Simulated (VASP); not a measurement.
Input of a VASP 6.6.1 run:

The input POSCAR:

```
BP
1.0
    0.0000000000      2.2690000000      2.2690000000
    2.2690000000      0.0000000000      2.2690000000
    2.2690000000      2.2690000000      0.0000000000
B P
1 1
Direct
    0.0000000000      0.0000000000      0.0000000000
    0.2500000000      0.2500000000      0.2500000000
```

Contents of INCAR.step1:

```
SYSTEM = BP
PREC = Accurate
ENCUT = 500
EDIFF = 1E-8
ISMEAR = 0
SIGMA = 0.01
LREAL = .False.
LASPH = .True.
NELM = 100
ALGO = Normal
LWAVE = .True.
LCHARG = .False.
GGA = PE
```

The input INCAR.step2:

```
SYSTEM = BP
PREC = Accurate
ENCUT = 500
EDIFF = 1E-8
ISMEAR = 0
SIGMA = 0.01
LREAL = .False.
LASPH = .True.
NELM = 1
ALGO = Exact
LWAVE = .True.
LCHARG = .False.
GGA = PE
NBANDS = 638
LOPTICS = .True.
ISTART = 1
```

The input INCAR.step3:

```
SYSTEM = BP
PREC = Accurate
ENCUT = 500
EDIFF = 1E-8
ISMEAR = 0
SIGMA = 0.01
LREAL = .False.
LASPH = .True.
ALGO = EVGW0
LWAVE = .False.
LCHARG = .False.
GGA = PE
NELMGW = 1
NBANDS = 638
ENCUTGW = 200
NOMEGA = 48
PRECFOCK = Fast
ISTART = 1
NBANDSGW = 12
```

Contents of KPOINTS:

```
regular mesh
0
Gamma
  2 2 2
  0 0 0
```

Potentials or basis: VASP PAW PBE potentials, release 64 (B_GW, P_GW).

Launch:

```console
$ cat potpaw_PBE.64/B_GW/POTCAR potpaw_PBE.64/P_GW/POTCAR > POTCAR
$ cp INCAR.step1 INCAR
$ mpirun -np 1 vasp_std > vasp.out
$ cp INCAR.step2 INCAR
$ mpirun -np 1 vasp_std > vasp.out
$ cp INCAR.step3 INCAR
$ mpirun -np 1 vasp_std > vasp.out
```

(1) Estimate the quasiparticle gap.

(2) Estimate the least direct quasiparticle gap.

(3) What does it give for the band gap of the starting levels on the mesh?

## Answers

(1) 1.76 eV.

(2) 4.17 eV.

(3) 1.15 eV.

Caveat: the k points lie up to 1.20 Å⁻¹ apart, too coarse for converged energies, forces and pressures; bands, screening cutoff and mesh are small and nothing is extrapolated, so the quasiparticle values aren't converged.

Time and hardware: the VASP run behind this (2 atoms in its input) took 18 s of wall time on one MPI rank of AMD EPYC 9R45 (Zen 5). The host was shared with other jobs, which can slow a run.
